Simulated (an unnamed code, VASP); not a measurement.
**Two plane-wave programs on BN**

```
B N
1.0
     0.00000    1.74088    1.74088
     1.74088    0.00000    1.74088
     1.74088    1.74088    0.00000
B N
1 1
Direct
  0.00000 0.00000 0.00000
  0.75000 0.75000 0.75000
```

Alike in both runs: task single point; functional LDA; k mesh 12 × 12 × 12; occupations gaussian, width 0.05 eV; no spin polarisation.

|  | VASP | unnamed code |
| --- | --- | --- |
| version | VASP 6.6.1 | unnamed code |
| potentials or method | VASP PAW LDA potentials, release 64 (B, N) | scalar-relativistic, plane waves, PAW |
| plane-wave cutoff (eV) | 600 | 520 |
| valence electrons in the cell | 8 | 8 |

|  | VASP | unnamed code | unnamed code less VASP |
| --- | --- | --- | --- |
| gap on the k mesh at the Fermi level (eV) | 4.47 | 4.49 | +0.015 |
| least direct gap on the mesh (eV) | 9.22 | 9.22 | +0.009 |

The unnamed code warns that its potentials were made for another functional, while VASP's fit it. LDA's correlation is that of Perdew and Zunger in VASP and of Perdew and Wang (1992) in the unnamed code.

Cost of the runs:

|  | VASP | unnamed code |
| --- | --- | --- |
| wall time | not given | 2.1 s |
| run on | 1 core | 1 thread |
| processor | AMD EPYC 7R13 | Arm Neoverse N1 |
| launch command | `mpirun -np 1 vasp_std > vasp.out` | `dft run input.yaml --threads 1 --pin off --max-ram 2048MiB --backend cpu --events-out ev --progress --plain --runs-dir out` |

Each run was timed once on a host shared with other jobs, which can slow it. A time includes anything else that the run computed. The unnamed code was a development build.
